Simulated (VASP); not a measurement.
Here is a VASP 6.6.1 calculation.

The input POSCAR:

```
H
1.0
   10.0000000000      0.0000000000      0.0000000000
    0.0000000000     10.0000000000      0.0000000000
    0.0000000000      0.0000000000     10.0000000000
H
2
Direct
    0.5000000000      0.5000000000      0.4650000000
    0.5000000000      0.5000000000      0.5350000000
```

Contents of INCAR.step1:

```
SYSTEM = H
PREC = Accurate ; ENCUT = 400
EDIFF = 1E-5 ; ISMEAR = 0
SIGMA = 0.02 ; LREAL = .False.
LASPH = .True. ; NELM = 120
ALGO = Normal ; ISIF = 2
LWAVE = .True. ; NBANDS = 8
GGA = PE ; GGA_COMPAT = .False.
NELMDL = -8
```

The input INCAR.step2:

```
SYSTEM = H
PREC = Accurate ; ENCUT = 400
EDIFF = 1E-6 ; ISMEAR = 0
SIGMA = 0.02 ; LREAL = .False.
LASPH = .True. ; NELM = 120
ALGO = Normal ; ISIF = 2
LWAVE = .False. ; LCHARG = .True.
GGA = PE ; LHFCALC = .True.
HFSCREEN = 0.2079 ; PRECFOCK = Normal
LELF = .True. ; LVHAR = .True.
NBANDS = 8 ; ISTART = 1
GGA_COMPAT = .False.
```

The input KPOINTS:

```
Automatic mesh
0
Gamma
  1 1 1
  0 0 0
```

Potentials or basis: VASP PAW PBE potentials, release 64 (H).

Command:

```console
$ cat potpaw_PBE.64/H/POTCAR > POTCAR
$ cp INCAR.step1 INCAR
$ mpirun -np 1 vasp_gam > vasp.out
$ cp INCAR.step2 INCAR
$ mpirun -np 1 vasp_gam > vasp.out
```

Q: Predict the gap between the frontier levels.

A: 11.57 eV.

Q: Estimate the largest force.

A: 1.865 eV/Å.

Forces on the atoms (eV/Å):
```
H    0.000  0.000 -1.865
H    0.000  0.000  1.865
```

Caveat: the PAW data sets were made with another functional, which shifts forces and pressure a little.

Run time: the HSE06 single point behind this (2 atoms in its input) took 90 s of wall time on one MPI rank of AMD EPYC 7R43 (Zen 3). The host was shared with other jobs, which can slow a run.
